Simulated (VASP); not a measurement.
# GaCo (Pm-3m) in VASP: notebook

The runs below take GaCo through relaxation of cell and atoms, single point, with LDA.

All numbers are computed with VASP 6.6.1; they aren't measurements. Logs are shortened: lines on timing, memory, paths and dates and some standing lists are left out, and cuts for length are marked.

## (1) The cell of the first run

The structure is cubic, space group Pm-3m (No. 221). Conventional cell: a = 2.883 Å, b = 2.883 Å, c = 2.883 Å, α = 90.00°, β = 90.00°, γ = 90.00°. Within 3.3 Å of Ga (site symmetry m-3m) lie 8 Co at 2.50 Å and 6 Ga at 2.88 Å. Co (site symmetry m-3m) has 8 Ga at 2.50 Å and 6 Co at 2.88 Å within 3.3 Å.

## (2) Relaxation of cell and atoms, LDA

Input file INCAR:

```
SYSTEM = GaCo
PREC = Accurate
ENCUT = 600
EDIFF = 1E-7
ISMEAR = 0
SIGMA = 0.1
LREAL = .FALSE.
LASPH = .TRUE.
NELM = 120
ALGO = Normal
ISIF = 3
LWAVE = .FALSE.
LCHARG = .FALSE.
IBRION = 2
NSW = 100
EDIFFG = -0.05
GGA_COMPAT = .FALSE.
NELMIN = 4
```

Input file KPOINTS:

```
Automatic mesh
0
G
  8 8 8
  0 0 0
```

Input file POSCAR:

```
GaCo
1.0
    2.8831000000      0.0000000000      0.0000000000
    0.0000000000      2.8831000000      0.0000000000
    0.0000000000      0.0000000000      2.8831000000
Ga Co
1 1
Direct
    0.5000000000      0.5000000000      0.5000000000
    0.0000000000      0.0000000000      0.0000000000
```

Potentials or basis: VASP PAW LDA potentials, release 64 (Ga_d, Co).

Run with:

```bash
$ cat potpaw_LDA.64/Ga_d/POTCAR potpaw_LDA.64/Co/POTCAR > POTCAR
$ mpirun -np 1 vasp_std > vasp.out
```

OUTCAR:

```text
SYSTEM = GaCo
   PREC = Accurate
   ENCUT = 600
   EDIFF = 1E-7
   ISMEAR = 0
   LREAL = .FALSE.
   LASPH = .TRUE.
   NELM = 120
   ISIF = 3
   IBRION = 2
   NSW = 100
   EDIFFG = -0.05
   NELMIN = 4

 ion  position               nearest neighbor table
   1  0.500  0.500  0.500-   2 2.50   2 2.50   2 2.50   2 2.50   2 2.50   2 2.50   2 2.50   2 2.50

   2  0.000  0.000  0.000-   1 2.50   1 2.50   1 2.50   1 2.50   1 2.50   1 2.50   1 2.50   1 2.50

  LATTYP: Found a simple cubic cell.
 ALAT       =     2.8831000000

  Lattice vectors:

 A1 = (   2.8831000000,   0.0000000000,   0.0000000000)
 A2 = (   0.0000000000,   2.8831000000,   0.0000000000)
 A3 = (   0.0000000000,   0.0000000000,   2.8831000000)

Analysis of symmetry for initial positions (statically):
=====================================================================
 Subroutine PRICEL returns:
 Original cell was already a primitive cell.

 Routine SETGRP: Setting up the symmetry group for a
 simple cubic supercell.

 Subroutine GETGRP returns: Found 48 space group operations
 (whereof 48 operations were pure point group operations)
 out of a pool of 48 trial point group operations.

The static configuration has the point symmetry O_h .

Analysis of symmetry for dynamics (positions and initial velocities):
=====================================================================
 Subroutine PRICEL returns:
 Original cell was already a primitive cell.

 Routine SETGRP: Setting up the symmetry group for a
 simple cubic supercell.

 Subroutine GETGRP returns: Found 48 space group operations
 (whereof 48 operations were pure point group operations)
 out of a pool of 48 trial point group operations.

The dynamic configuration has the point symmetry O_h .

 Subroutine INISYM returns: Found 48 space group operations
 (whereof 48 operations are pure point group operations),
 and found     1 'primitive' translations

----------------------------------------------------------------------------------------

                                     Primitive cell

  volume of cell :      23.9651

  direct lattice vectors                    reciprocal lattice vectors
     2.883100000  0.000000000  0.000000000     0.346848878  0.000000000  0.000000000
     0.000000000  2.883100000  0.000000000     0.000000000  0.346848878  0.000000000
     0.000000000  0.000000000  2.883100000     0.000000000  0.000000000  0.346848878

  length of vectors
     2.883100000  2.883100000  2.883100000     0.346848878  0.346848878  0.346848878

  position of ions in fractional coordinates (direct lattice)
     0.500000000  0.500000000  0.500000000
     0.000000000  0.000000000  0.000000000

  ion indices of the primitive-cell ions
   primitive index   ion index
                 1           1
                 2           2

----------------------------------------------------------------------------------------

 KPOINTS: Automatic mesh

Automatic generation of k-mesh.
 Grid dimensions read from file:
 generate k-points for:    8    8    8

 Generating k-lattice:

  Cartesian coordinates                     Fractional coordinates (reciprocal lattice)
     0.043356110  0.000000000  0.000000000     0.125000000  0.000000000  0.000000000
     0.000000000  0.043356110  0.000000000     0.000000000  0.125000000  0.000000000
     0.000000000  0.000000000  0.043356110     0.000000000  0.000000000  0.125000000

  Length of vectors
     0.043356110  0.043356110  0.043356110

  Shift w.r.t. Gamma in fractional coordinates (k-lattice)
     0.000000000  0.000000000  0.000000000

 Subroutine IBZKPT returns following result:
 ===========================================

 Found     35 irreducible k-points:

 Following reciprocal coordinates:
            Coordinates               Weight
  0.000000  0.000000  0.000000      1.000000
  0.125000  0.000000  0.000000      6.000000
  0.250000  0.000000  0.000000      6.000000
  0.375000  0.000000  0.000000      6.000000
  0.500000  0.000000  0.000000      3.000000
  0.125000  0.125000  0.000000     12.000000
[... 16 lines left out ...]
  0.375000  0.375000  0.125000     24.000000
  0.500000  0.375000  0.125000     24.000000
 [... further k-points ...]
   k-points           NKPTS =     35   k-points in BZ     NKDIM =     35   number of bands    NBANDS=     15
   number of dos      NEDOS =    301   number of ions     NIONS =      2
   total plane-waves  NPLWV =  13824
   dimension x,y,z NGX =    24 NGY =   24 NGZ =   24
   dimension x,y,z NGXF=    48 NGYF=   48 NGZF=   48
   ions per type =               1   1
   NGX,Y,Z   is equivalent  to a cutoff of  13.84, 13.84, 13.84 a.u.
   NGXF,Y,Z  is equivalent  to a cutoff of  27.68, 27.68, 27.68 a.u.
 SYSTEM =  GaCo
   PREC   = accura    normal or accurate (medium, high low for compatibility)
   ISTART =      0    job   : 0-new  1-cont  2-samecut
   ICHARG =      2    charge: 1-file 2-atom 10-const
   ISPIN  =      1    spin polarized calculation?
   LNONCOLLINEAR =      F non collinear calculations
   LSORBIT =      F    spin-orbit coupling
   LASPH  =      T    aspherical Exc in radial PAW
   ENCUT  =  600.0 eV  44.10 Ry    6.64 a.u.   5.76  5.76  5.76*2*pi/ulx,y,z
   NELM   =    120;   NELMIN=  4; NELMDL= -5     # of ELM steps
   EDIFF  = 0.1E-06   stopping-criterion for ELM
   LREAL  =      F    real-space projection
   EDIFFG = -.5E-01   stopping-criterion for IOM
   NSW    =    100    number of steps for IOM
   IBRION =      2    ionic relax: 0-MD 1-quasi-New 2-CG
   NFREE  =      1    steps in history (QN), initial steepest desc. (CG)
   ISIF   =      3    stress and relaxation
   ISYM   =      2    0-nonsym 1-usesym 2-fastsym
   POTIM  = 0.5000    time-step for ionic-motion
   TEBEG  =    0.0;   TEEND  =   0.0 temperature during run
   PSTRESS=    0.0 pullay stress
   NELECT =      22.0000    total number of electrons
   NUPDOWN=      -1.0000    fix difference up-down
   EMIN   =  10.00;   EMAX   =-10.00  energy-range for DOS
   EFERMI =   0.00;   METHOD = LEGACY
   ISMEAR =     0;   SIGMA  =   0.10  broadening in eV -4-tet -1-fermi 0-gaus
   EFERMI_NEDOS =   21; number of points for ismear=-14 and -15
   IALGO  =     38    algorithm
   IMIX   =      4    mixing-type and parameters
     AMIX     =   0.40;   BMIX     =  1.00
     AMIX_MAG =   1.60;   BMIX_MAG =  1.00
  volume/ion in A,a.u.               =      11.98        80.86
  Fermi-wavevector in a.u.,A,eV,Ry     =   1.591070  3.006687 34.443210  2.531504
  Thomas-Fermi vector in A             =   2.689667
   LORBIT       =      0    0 simple, 1 ext, 2 COOP (PROOUT), +10 PAW based schemes
   GGA     = CA    functional components
   LHFCALC =     F    Hartree Fock is set to
   AEXX    =    0.0000 exact exchange contribution
   IVDW    =     0    specifies the selected vdW correction
   LEPSILON=     F    determine dielectric tensor
   LRPA    =     F    only Hartree local field effects (RPA)
 conjugate gradient relaxation of ions
 non-spin polarized calculation
 Gauss-broadening in eV      SIGMA  =   0.10
  energy-cutoff  :      600.00
  volume of cell :       23.97
 maximum number of plane-waves:       840
 NGX is ok and might be reduce to    24

--------------------------------------- Ionic step        1  -------------------------------------------

 number of electron      22.0000019 magnetization

 Free energy of the ion-electron system (eV)
  ---------------------------------------------------
  ext. energy  EPLUGINS =         0.00000000
  ---------------------------------------------------
  free energy    TOTEN  =       -12.45426077 eV

  energy without entropy =      -12.44598515  energy(sigma->0) =      -12.45012296

 E-fermi :   9.4679     XC(G=0): -13.5079

 val. band max:        9.4471571096   @ k =   0.5000   0.3750   0.1250
 cond. band min:       9.4804370110   @ k =   0.5000   0.2500   0.0000
 fundamental gap:      0.0332799014
 Fermi energy:         9.4678973445

 k-point     1 :       0.0000    0.0000    0.0000
  band No.  band energies     occupation
      1      -5.7932      2.00000
      2      -5.7932      2.00000
      3      -5.4556      2.00000
      4      -5.4556      2.00000
      5      -5.4556      2.00000
      6      -2.5753      2.00000
      7       6.9117      2.00000
      8       6.9117      2.00000
      9       8.7408      2.00000
     10       8.7408      2.00000
     11       8.7408      2.00000
     12      14.5829      0.00000
     13      14.5829      0.00000
     14      14.5829      0.00000
     15      20.5968      0.00000
[... 472 lines left out ...]
 POSITION                                       TOTAL-FORCE (eV/Angst)
 -----------------------------------------------------------------------------------
      1.37043      1.37043      1.37043        -0.000000      0.000000      0.000000
      0.00000      0.00000      0.00000         0.000000     -0.000000      0.000000
 -----------------------------------------------------------------------------------
    total drift:                                0.000000      0.000000     -0.000000

  FREE ENERGIE OF THE ION-ELECTRON SYSTEM (eV)
  ---------------------------------------------------
  free  energy   TOTEN  =       -12.4369943088 eV

  energy  without entropy=      -12.4301767076  energy(sigma->0) =      -12.43358551

--------------------------------------- Ionic step        3  -------------------------------------------

 number of electron      21.9999988 magnetization

 Free energy of the ion-electron system (eV)
  ---------------------------------------------------
  ext. energy  EPLUGINS =         0.00000000
  ---------------------------------------------------
  free energy    TOTEN  =       -12.53355483 eV

  energy without entropy =      -12.52599062  energy(sigma->0) =      -12.52977272

 E-fermi :  10.5219     XC(G=0): -13.9452

 val. band max:       10.4922612968   @ k =   0.5000   0.3750   0.1250
 cond. band min:      10.5340439556   @ k =   0.5000   0.2500   0.0000
 fundamental gap:      0.0417826589
 Fermi energy:        10.5218883479

 k-point     1 :       0.0000    0.0000    0.0000
  band No.  band energies     occupation
      1      -4.9140      2.00000
      2      -4.9140      2.00000
      3      -4.4992      2.00000
      4      -4.4992      2.00000
      5      -4.4992      2.00000
      6      -2.1662      2.00000
      7       7.6691      2.00000
      8       7.6691      2.00000
      9       9.7058      2.00000
     10       9.7058      2.00000
     11       9.7058      2.00000
     12      15.8843      0.00000
     13      15.8843      0.00000
     14      15.8843      0.00000
     15      22.1318      0.00000
[... 436 lines left out ...]
 POSITION                                       TOTAL-FORCE (eV/Angst)
 -----------------------------------------------------------------------------------
      1.40659      1.40659      1.40659        -0.000000     -0.000000      0.000000
      0.00000      0.00000      0.00000         0.000000      0.000000      0.000000
 -----------------------------------------------------------------------------------
    total drift:                                0.000000      0.000000     -0.000000

  FREE ENERGIE OF THE ION-ELECTRON SYSTEM (eV)
  ---------------------------------------------------
  free  energy   TOTEN  =       -12.5335548258 eV

  energy  without entropy=      -12.5259906165  energy(sigma->0) =      -12.52977272

 reached required accuracy - stopping structural energy minimisation
```

Run time: 28 s. Hardware: 1 thread of Intel Xeon (Emerald Rapids), shared host; peak memory 0.14 GiB.

Results:

- Free energy: -12.5336 eV
- Relaxed volume: 11.13 Å³/atom
- Relaxed cell: a = 2.813 Å, b = 2.813 Å, c = 2.813 Å, α = 90.00°, β = 90.00°, γ = 90.00°
- Space group after relaxing (to 0.1 Å): Pm-3m (No. 221)
- Energy gained by relaxing: 39.6 meV/atom
- Ionic steps: 3
- Pressure after relaxing: -0.2 GPa
- Band gap on the k mesh: zero (bands 11 and 12 overlap by 1.72 eV)

Step by step:
```csv
step,energy change (eV),largest force (eV/Å),pressure (GPa),volume (Å³)
1,0.0000,0.0000,-13.67,23.97
2,0.0173,0.0000,20.14,20.59
3,-0.0793,0.0000,-0.23,22.26
```

Final structure:
```
CELL_PARAMETERS angstrom
2.81319 0.00000 0.00000
0.00000 2.81319 0.00000
0.00000 0.00000 2.81319
ATOMIC_POSITIONS crystal
Ga 0.50000 0.50000 0.50000
Co 0.00000 0.00000 0.00000
```

Caveat: the run has no spin polarisation. Spin polarisation is off, so any magnetic state and its effect on volume and gap are missing.

## (3) Relaxation of cell and atoms, LDA

This run uses another cell than the first one, of 11.10 Å³/atom.

Input file INCAR:

```
ALGO = Normal
EDIFF = 1E-7
EDIFFG = -0.005
ENCUT = 600
GGA = CA
GGA_COMPAT = False
IBRION = 2
ISIF = 3
ISMEAR = 0
LASPH = True
LCHARG = False
LREAL = False
LWAVE = False
NELM = 120
NELMIN = 4
NSW = 100
PREC = Accurate
SIGMA = 0.1
```

Input file KPOINTS:

```
k-points
0
Gamma
  14 14 14
```

Input file POSCAR:

```
GaCo
1.0
    2.8100843356      0.0000000000      0.0000000000
    0.0000000000      2.8100843356      0.0000000000
    0.0000000000      0.0000000000      2.8100843356
Ga Co
1 1
Direct
    0.5000000000      0.5000000000      0.5000000000
    0.0000000000      0.0000000000      0.0000000000
```

Potentials or basis: VASP PAW LDA potentials, release 64 (Ga_d, Co).

Run with:

```bash
$ cat potpaw_LDA.64/Ga_d/POTCAR potpaw_LDA.64/Co/POTCAR > POTCAR
$ mpirun -np 1 vasp_std > vasp.out
```

OUTCAR:

```text
EDIFF = 1E-7
   EDIFFG = -0.005
   ENCUT = 600
   GGA = CA
   IBRION = 2
   ISIF = 3
   ISMEAR = 0
   LASPH = True
   LREAL = False
   NELM = 120
   NELMIN = 4
   NSW = 100
   PREC = Accurate

 ion  position               nearest neighbor table
   1  0.500  0.500  0.500-   2 2.43   2 2.43   2 2.43   2 2.43   2 2.43   2 2.43   2 2.43   2 2.43

   2  0.000  0.000  0.000-   1 2.43   1 2.43   1 2.43   1 2.43   1 2.43   1 2.43   1 2.43   1 2.43

  LATTYP: Found a simple cubic cell.
 ALAT       =     2.8100843356

  Lattice vectors:

 A1 = (   2.8100843356,   0.0000000000,   0.0000000000)
 A2 = (   0.0000000000,   2.8100843356,   0.0000000000)
 A3 = (   0.0000000000,   0.0000000000,   2.8100843356)

Analysis of symmetry for initial positions (statically):
[... 271 lines left out ...]
      6      -2.1561      2.00000
      7       7.6759      2.00000
      8       7.6759      2.00000
      9       9.7192      2.00000
     10       9.7192      2.00000
     11       9.7192      2.00000
     12      15.9147      0.00000
     13      15.9147      0.00000
     14      15.9147      0.00000
[... 401 lines left out ...]
      2      -4.6736      2.00000
      3      -4.5734      2.00000
      4      -4.5470      2.00000
      5      -4.5104      2.00000
      6       1.1672      2.00000
      7       6.0143      2.00000
      8       7.8689      2.00000
      9       8.4949      2.00000
     10       8.9279      2.00000
     11       9.4796      2.00000
     12      11.0045      0.00000
     13      15.0536      0.00000
     14      20.4558      0.00000
     15      20.4778      0.00000

 [... further k-points ...]

------------------------ aborting loop because EDIFF is reached ----------------------------------------

  FORCE on cell =-STRESS in cart. coord.  units (eV):
  Direction    XX          YY          ZZ          XY          YZ          ZX
  --------------------------------------------------------------------------------------
  -------------------------------------------------------------------------------------
  Total        0.0002720      0.0002720      0.0002720      0.0000000     -0.0000000      0.0000000
  in kB        0.0196059      0.0196059      0.0196059      0.0000000     -0.0000000      0.0000000
  external PRESSURE =       0.0196059 kB  Pullay stress =       0.0000000 kB
[... 17 lines left out ...]
  FREE ENERGIE OF THE ION-ELECTRON SYSTEM (eV)
  ---------------------------------------------------
  free  energy   TOTEN  =       -12.5335909883 eV

  energy  without entropy=      -12.5274165569  energy(sigma->0) =      -12.53050377

 reached required accuracy - stopping structural energy minimisation
```

It took 1.8 min on 1 thread of Intel Xeon 8481C, shared host; peak memory 0.18 GiB.

Results:

| Property | Result |
| --- | --- |
| Free energy | -12.5336 eV |
| Relaxed volume | 11.11 Å³/atom |
| Relaxed cell | a = 2.812 Å, b = 2.812 Å, c = 2.812 Å, α = 90.00°, β = 90.00°, γ = 90.00° |
| Space group after relaxing (to 0.1 Å) | Pm-3m (No. 221) |
| Energy gained by relaxing | 0.0 meV/atom |
| Ionic steps | 3 |
| Pressure after relaxing | 0.0 GPa |
| Band gap on the k mesh | zero (bands 11 and 12 overlap by 1.86 eV) |

Final structure:
```
Ga Co
1.0
     2.81168    0.00000    0.00000
     0.00000    2.81168    0.00000
     0.00000    0.00000    2.81168
Ga Co
1 1
Direct
  0.50000 0.50000 0.50000
  0.00000 0.00000 0.00000
```

Caveat: the run has no spin polarisation. Spin polarisation is off, so any magnetic state and its effect on volume and gap are missing.

## (4) Single point, LDA, collinear spin, ferromagnetic start

Input file INCAR:

```
SYSTEM = GaCo
ALGO     = Normal         ! electronic algorithm
EDIFF    = 1E-6           ! SCF threshold, eV
ENCUT    = 600            ! plane-wave cutoff, eV
GGA_COMPAT= .False.      
ISIF     = 2              ! what is computed and relaxed
ISMEAR   = 0              ! smearing method
ISPIN    = 2              ! spin polarisation
LASPH    = .True.         ! aspherical terms in the spheres
LCHARG   = .True.         ! write CHGCAR
LELF     = .True.         ! ELF
LMAXMIX  = 4              ! l up to which the mixer works
LORBIT   = 11             ! projections on sites
LREAL    = .False.        ! projectors in reciprocal space
LVHAR    = .True.       
LWAVE    = .False.        ! write WAVECAR
MAGMOM   = 0 3            ! initial moments
NBANDS   = 22             ! bands
NELM     = 200            ! most SCF steps
PREC     = Accurate       ! precision mode
SIGMA    = 0.1            ! smearing width, eV
```

Input file KPOINTS:

```
k-points
0
Gamma
  6 6 6
  0 0 0
```

Input file POSCAR:

```
GaCo
1.0
    2.8831000000      0.0000000000      0.0000000000
    0.0000000000      2.8831000000      0.0000000000
    0.0000000000      0.0000000000      2.8831000000
Ga Co
1 1
Direct
    0.5000000000      0.5000000000      0.5000000000
    0.0000000000      0.0000000000      0.0000000000
```

Run with:

```bash
$ cat potpaw_LDA.64/Ga_d/POTCAR potpaw_LDA.64/Co/POTCAR > POTCAR
$ mpirun -np 1 vasp_std > vasp.out
```

Wall time 16 s (1 thread of Intel Xeon 8481C, shared host); peak memory 0.15 GiB.

It converged, with:

```yaml
Free_energy: -12.4621 eV
Pressure: -13.9 GPa
Band_gap_on_the_k_mesh: zero (filled and empty bands overlap)
Net_moment: 0.00 μB per cell
Valence_electrons_inside_the_program's_atomic_spheres: Ga 11.79; Co 8.36
```

Levels at points of the mesh, in eV from the Fermi level:
Spin up:
| k point | band 8 | band 9 | band 10 | band 11 | band 12 | band 13 | band 14 | band 15 |
| --- | --- | --- | --- | --- | --- | --- | --- | --- |
| (0.00, 0.00, 0.00) | -2.51 | -0.68 | -0.68 | -0.68 | 5.19 | 5.19 | 5.19 | 11.19 |
| (0.50, 0.00, 0.00) | -2.29 | -1.69 | -1.69 | -0.67 | 0.11 | 10.56 | 10.56 | 11.79 |
| (0.50, 0.50, 0.00) | -3.01 | -2.42 | -1.16 | -1.16 | -0.24 | 2.25 | 3.19 | 11.39 |
| (0.50, 0.50, 0.50) | -4.01 | -0.21 | -0.21 | 0.52 | 3.96 | 3.96 | 3.96 | 4.83 |
Spin down:
```csv
k point,band 9,band 10,band 11,band 12,band 13,band 14
"(0.00, 0.00, 0.00)",-0.68,-0.68,-0.68,5.19,5.19,5.19
"(0.50, 0.00, 0.00)",-1.69,-1.69,-0.67,0.11,10.56,10.56
"(0.50, 0.50, 0.00)",-2.42,-1.16,-1.16,-0.24,2.25,3.19
"(0.50, 0.50, 0.50)",-0.20,-0.20,0.52,3.96,3.96,3.96
```

Caveat: the k points lie up to 0.36 Å⁻¹ apart, too coarse for converged energies and pressures of a metal; the moments typed at the start vanished in this run.

The gap in the log of VASP goes by the Fermi energy; the results here count the filled bands.